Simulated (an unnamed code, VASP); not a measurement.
# One calculation of LiF, two programs

```
Li F
1.0
     0.00000    1.99487    1.99487
     1.99487    0.00000    1.99487
     1.99487    1.99487    0.00000
Li F
1 1
Cartesian
  0.0000 0.0000 0.0000
  1.9949 1.9949 1.9949
```

Alike in both runs: task single point; functional PBE; k mesh 10 × 10 × 10; occupations fermi-dirac, width 0.02 eV; no spin polarisation.

|  | VASP | unnamed code |
| --- | --- | --- |
| version | VASP 6.6.1 | unnamed code |
| potentials or method | VASP PAW PBE potentials, release 64 (Li_sv, F) | plane waves, PAW |
| plane-wave cutoff (eV) | 750 | 420 |
| valence electrons in the cell | 10 | 10 |

The unnamed code gave:

```
gap on the k mesh at the Fermi level (eV) : 9.35
pressure (GPa)                            : 4.4
```

Problem. What did VASP give for the same quantities?

Solution. gap on the k mesh at the Fermi level (eV): 9.34; pressure (GPa): 3.7.

How long it took:

|  | VASP | unnamed code |
| --- | --- | --- |
| wall time | not given | 1.2 s |
| run on | 1 core | 1 thread |
| processor | Intel Xeon Platinum 8488C (Sapphire Rapids) | Arm Neoverse V1 |
| launch command | `mpirun -np 1 vasp_std > vasp.out` | `dft run input.yaml --threads 1 --pin off --max-ram 2304MiB --backend cpu --events-out ev --progress --plain --runs-dir out` |

Each run was timed once on a host shared with other jobs, which can slow it. A time includes anything else that the run computed. The unnamed code was a development build. These times show the scale of the cost.
